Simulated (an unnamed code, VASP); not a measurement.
**One calculation of Al, two programs**

```
Al
1.0
     1.40935    0.81369    4.79793
    -1.40935    0.81369    4.79793
     0.00000   -1.62738    4.79793
Al
2
Direct
  0.00000 0.00000 0.00000
  0.50000 0.50000 0.50000
```

Alike in both runs: task relaxation of cell and atoms; functional PBE; k mesh 12 × 12 × 12; occupations gaussian, width 0.1 eV; no spin polarisation.

|  | VASP | unnamed code |
| --- | --- | --- |
| version | VASP 6.6.1 | unnamed code |
| potentials or method | VASP PAW PBE potentials, release 64 (Al), cutoff 600 eV | scalar-relativistic, plane waves, PAW |
| valence electrons in the cell | 6 | 6 |

The unnamed code gave:

```
gap on the k mesh at the Fermi level, each at its own relaxed structure (eV) : none
relaxed volume (Å³/atom)                                                     : 16.50
relaxed cell length with the largest relative difference (Å)                 : 4.917
```

**Question.** Estimate VASP's values.

**Answer.** gap on the k mesh at the Fermi level, each at its own relaxed structure (eV): none; relaxed volume (Å³/atom): 16.46; relaxed cell length with the largest relative difference (Å): 4.914.

A gap of «none» marks a metal or a gap that the smearing closes.

Time and hardware:

|  | VASP | unnamed code |
| --- | --- | --- |
| wall time | not given | 6.6 s |
| run on | 1 core | 2 threads |
| processor | Intel Xeon 6975P-C (Granite Rapids) | Intel Xeon Platinum 8488C (Sapphire Rapids) |
| launch command | `mpirun -np 1 vasp_std > vasp.out` | `dft run input.yaml --threads 2 --pin off --max-ram 5120MiB --backend cpu --events-out ev --progress --plain --runs-dir out` |

Each time is that of a single run on a host shared with other jobs, which can slow it. The unnamed code's time covers its whole relaxation, of 7 steps. The unnamed code was a development build.
